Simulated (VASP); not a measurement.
Runs of VASP 6.6.1 on Ti. The structure is that of space group P6/mmm (No. 191), or close to it. The cells are those of the table. This isn't the form of Ti at room conditions, which is hcp.

```tsv
level	cell	cutoff (eV)	second try	gap on the mesh (eV)	pressure (GPa)
PBE	a = 4.472, b = 4.472, c = 3.058 Å, angles 90.0, 90.0, 120.0°, 3 atoms	520	-	none	(b)
PBE	a = 4.487, b = 4.488, c = 2.605 Å, angles 90.0, 90.0, 120.0°, 3 atoms	520	-	none	17.3
PBE	a = 4.686, b = 4.686, c = 2.832 Å, angles 90.0, 90.0, 120.0°, 3 atoms	520	-	none	(a)
PBE	a = 4.579, b = 4.579, c = 2.492 Å, angles 90.0, 90.0, 120.0°, 3 atoms	520	-	none	17.7
PBE	a = 4.259, b = 4.259, c = 2.945 Å, angles 90.0, 90.0, 120.0°, 3 atoms	520	-	none	13.6
RPBE	a = 4.686, b = 4.686, c = 2.945 Å, angles 90.0, 90.0, 120.0°, 3 atoms	500	-	none	-5.5
PBE	a = 4.533, b = 4.533, c = 3.172 Å, angles 90.0, 90.0, 120.0°, 3 atoms	550	not_converged	none	-8.3
PBE	a = 4.625, b = 4.625, c = 2.832 Å, angles 90.0, 90.0, 120.0°, 3 atoms	520	-	none	-3.0
PBE	a = 4.259, b = 4.259, c = 2.832 Å, angles 90.0, 90.0, 120.0°, 3 atoms	520	-	none	19.1
PBE	a = 4.487, b = 4.488, c = 3.058 Å, angles 90.0, 90.0, 120.0°, 3 atoms	520	-	none	-3.8
```

Alike in all rows: task single point; potentials or basis VASP PAW PBE potentials, release 64 (Ti_sv); no spin polarisation; k mesh 12 × 12 × 14; smearing gaussian 0.15 eV.

Q: Fill in the values left out.

A: (a) -4.9; (b) -3.2.

Caveats: the cell stands under tension (at least some runs); the stress differs along the axes, from -14 to 2 GPa (at least some runs); the stress differs along the axes, from 12 to 28 GPa (at least some runs); the stress differs along the axes, from 14 to 26 GPa (at least some runs); the stress differs along the axes, from 0 to 20 GPa (at least some runs); the PAW data sets were made with another functional, which shifts forces and pressure a little (at least some runs); the stress differs along the axes, from -19 to -3 GPa (at least some runs).

A gap of «none» marks levels without a gap at the run's occupations.

Wall times with 3 atoms in the input: RPBE single point, 3.4 min on one MPI rank; PBE single point (9 runs), 2.4 to 17 min each on 1 to 4 MPI ranks. They ran on various AMD EPYC and Intel Xeon processors. Launch command of the longest: `mpirun -np 1 vasp_std > vasp.out`. The times give a sense of scale, and aren't a controlled comparison. The hosts were shared with other jobs.
